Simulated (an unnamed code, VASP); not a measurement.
## One calculation of As, two programs

```
As
1.0
     1.88080    1.08588    3.51406
    -1.88080    1.08588    3.51406
     0.00000   -2.17176    3.51406
As
2
Direct
  0.22600 0.22600 0.22600
  0.77400 0.77400 0.77400
```

Alike in both runs: task single point; functional r2SCAN; k mesh 5 × 5 × 5; occupations fermi-dirac, width 0.05 eV; no spin polarisation.

|  | VASP | unnamed code |
| --- | --- | --- |
| version | VASP 6.6.1 | unnamed code |
| potentials or method | VASP PAW PBE potentials, release 64 (As) | unnamed-code PAW |
| plane-wave cutoff (eV) | 520 | 500 |
| valence electrons in the cell | 10 | 30 |

The unnamed code gave:

* pressure (GPa): 1.6
* traceless stress, the component that is largest in VASP (GPa): -0.85
* rms of the force components (eV/Å): 0.018

Task: What did VASP give for the same quantities?

Result: Pressure (GPa): 1.7; traceless stress, the component that is largest in VASP (GPa): -0.90; rms of the force components (eV/Å): 0.004.

VASP's potentials were made for PBE, not for r2SCAN. Atom by atom the forces differ by 0.021 eV/Å (rms over components). With one functional, cell and mesh, what is left measures potentials, basis and numerics. VASP's potentials hold 10 valence electrons a cell and the unnamed code's 30, so a difference there can come from the potentials and not from the codes.

How long it took:

- unnamed code: 1.6 s of wall time on 2 threads of an Arm Neoverse V2, started by `dft run input.yaml --threads 2 --pin off --max-ram 5632MiB --backend cpu --events-out ev --progress --plain --runs-dir out`.

Each run was timed once on a shared host, so it is rough. A time includes anything else that the run computed. The unnamed code was a development build.
